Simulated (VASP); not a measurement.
Input of a VASP 6.6.1 run:

The input POSCAR:

```
Ga
1.0
   -1.3749955480      1.3749955480      2.2223475783
    1.3749955480     -1.3749955480      2.2223475783
    1.3749955480      1.3749955480     -2.2223475783
Ga
1
Direct
    0.0000000000      0.0000000000      0.0000000000
```

File INCAR.step1:

```
PREC = Accurate
ENCUT = 600
ISMEAR = 0
SIGMA = 0.1
LREAL = False
LASPH = True
NELM = 60
GGA = PE
ALGO = Normal
EDIFF = 1E-4
LWAVE = True
LCHARG = False
```

INCAR.step2

```
PREC = Accurate
ENCUT = 600
EDIFF = 1E-6
ISMEAR = 0
SIGMA = 0.1
LREAL = False
LASPH = True
NELM = 60
ALGO = Normal
ISIF = 4
LWAVE = False
LCHARG = False
METAGGA = R2SCAN
LMIXTAU = True
IBRION = 2
NSW = 50
EDIFFG = -0.01
ISTART = 1
```

The input KPOINTS:

```
Automatic mesh
0
Gamma
  20 20 20
```

Potentials or basis: VASP PAW PBE potentials, release 64 (Ga_d).

Run with:

```console
$ cat potpaw_PBE.64/Ga_d/POTCAR > POTCAR
$ cp INCAR.step1 INCAR
$ mpirun -np 1 vasp_std > vasp.out
$ cp INCAR.step2 INCAR
$ mpirun -np 1 vasp_std > vasp.out
```

(1) Predict the band gap on the k mesh.

Results:

(1) zero (an odd number of electrons rules out a gap without spin polarisation).

Timing: the r2SCAN cell relaxation behind this needed 10 min (wall time) on one MPI rank of Intel Xeon 8259CL. The host was shared, so the time is rough.
